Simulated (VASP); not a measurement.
Set up this calculation in VASP 6.6.1, as the native input.

- Task: relaxation of cell and atoms
- Functional: PBE
- Potentials or basis: VASP PAW PBE potentials, release 64 (Sb)
- Cutoff: 500 eV
- k mesh: 2 × 2 × 6
- Occupations: gaussian, width 0.1 eV
- Spin: no spin polarisation
- Dipole correction: no
- Further INCAR settings: ALGO = Normal; EDIFF = 1e-07; IBRION = 2; EDIFFG = -0.04; NSW = 90; ISIF = 3

The structure of Sb lies in POSCAR:

```
Sb
1.0
    9.5364568800      0.0000000000      0.0000000000
    0.0000000000      9.5364568800      0.0000000000
    0.0000000000      0.0000000000      2.9838452200
Sb
10
Direct
    0.2079447100      0.9242209000      0.0000000000
    0.0757791000      0.2079447100      0.0000000000
    0.4242209000      0.7079447100      0.0000000000
    0.9242209000      0.7920552900      0.0000000000
    0.5757791000      0.2920552900      0.0000000000
    0.2920552900      0.4242209000      0.0000000000
    0.7079447100      0.5757791000      0.0000000000
    0.7920552900      0.0757791000      0.0000000000
    0.0000000000      0.5000000000      0.0000000000
    0.5000000000      0.0000000000      0.0000000000
```

The cell was built from a structure type or drawn by symmetry, and may not be a known phase.

One way to write it, as run:

INCAR

```
ALGO = Normal
EDIFF = 1E-7
EDIFFG = -0.04
ENCUT = 500
GGA = PE
GGA_COMPAT = False
IBRION = 2
ISIF = 3
ISMEAR = 0
LASPH = True
LCHARG = False
LREAL = False
LWAVE = False
NELM = 120
NELMIN = 4
NSW = 90
PREC = Accurate
SIGMA = 0.1
```

KPOINTS

```
k-points
0
Gamma
  2 2 6
```

Potentials or basis: VASP PAW PBE potentials, release 64 (Sb).

Command:

```console
$ cat potpaw_PBE.64/Sb/POTCAR > POTCAR
$ mpirun -np 1 vasp_std > vasp.out
```

It gave:

- Relaxed volume: 32.39 Å³/atom
- Relaxed cell: a = 10.297 Å, b = 10.297 Å, c = 3.055 Å, α = 90.00°, β = 90.00°, γ = 90.00°
- Space group after relaxing (to 0.1 Å): P4/mbm (No. 127)
- Energy gained by relaxing: 225.4 meV/atom
- Ionic steps: 16
- Pressure after relaxing: -0.1 GPa
- Largest force after relaxing: 0.025 eV/Å
- Band gap on the k mesh: zero (bands 25 and 26 overlap by 3.39 eV)

Caveat: the volume moved by over 15 % at a fixed basis, so the end points are rough; spin-orbit coupling is left out, which moves the levels of the heavy elements.

It took 30 min on 1 thread of Intel Xeon 8259CL, on a shared host, peak memory 0.38 GiB.
